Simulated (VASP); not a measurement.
# Si3Sn4: single point with PBE

The system is Si3Sn4.

```
CELL_PARAMETERS angstrom
0.00000 -3.99845 0.00000
-3.72462 1.99922 -0.00855
0.76023 0.00000 -12.12897
ATOMIC_POSITIONS crystal
Si 0.21470 0.42940 0.71319
Si 0.78530 0.57060 0.28681
Si 0.50000 0.00000 0.00000
Sn 0.79892 0.59783 0.87874
Sn 0.20108 0.40217 0.12126
Sn 0.47632 0.95264 0.37993
Sn 0.52368 0.04736 0.62007
```

```yaml
Program: VASP 6.6.1
Task: single point
Functional: PBE
Potentials_or_basis: VASP PAW PBE potentials, release 64 (Si, Sn_d)
Cutoff: 500 eV
k_mesh: 6 × 6 × 2
Occupations: gaussian, width 0.2 eV
Spin: no spin polarisation
```

| Quantity | Value |
| --- | --- |
| Pressure | 0.1 GPa |
| Largest force | 0.062 eV/Å |
| Band gap on the k mesh | zero (band 34 reaches 7.47 eV, above the bottom of band 35 at 5.73 eV) |

Forces in eV/Å, atoms in the order of the input:
```
Si  -0.049  0.000 -0.038
Si   0.049  0.000  0.038
Si   0.000  0.000  0.000
Sn   0.035  0.000  0.005
Sn  -0.035  0.000 -0.005
Sn  -0.039  0.000  0.001
Sn   0.039  0.000 -0.001
```

Stress tensor (GPa, compression positive):
```
 0.34  0.00 -0.01
 0.00  0.07  0.00
-0.01  0.00 -0.16
```

Levels at points of the mesh, in eV from the Fermi level:
```tsv
k point	band 31	band 32	band 33	band 34	band 35	band 36	band 37	band 38
(0.00, 0.00, 0.00)	-0.18	-0.14	0.61	1.07	1.46	1.56	1.65	1.83
(0.50, 0.00, 0.00)	-1.91	-1.72	-1.35	-1.29	-0.67	0.61	1.61	2.11
(0.00, 0.50, 0.00)	-1.98	-1.25	-0.73	-0.56	0.14	1.20	1.94	2.02
(0.00, 0.00, 0.50)	-0.11	-0.09	0.35	0.71	1.11	1.46	1.58	1.68
(0.50, 0.00, 0.50)	-2.08	-2.01	-1.48	-0.66	-0.27	0.23	0.91	1.38
(0.00, 0.50, 0.50)	-1.53	-1.53	-1.51	-0.45	-0.03	0.74	1.56	1.77
```

It took 2.4 min on 1 thread of Intel(R) Xeon(R) 6975P-C (Granite Rapids), on a shared host, peak memory 0.34 GiB.

Caveat: spin-orbit coupling is left out, which moves the levels of the heavy elements.
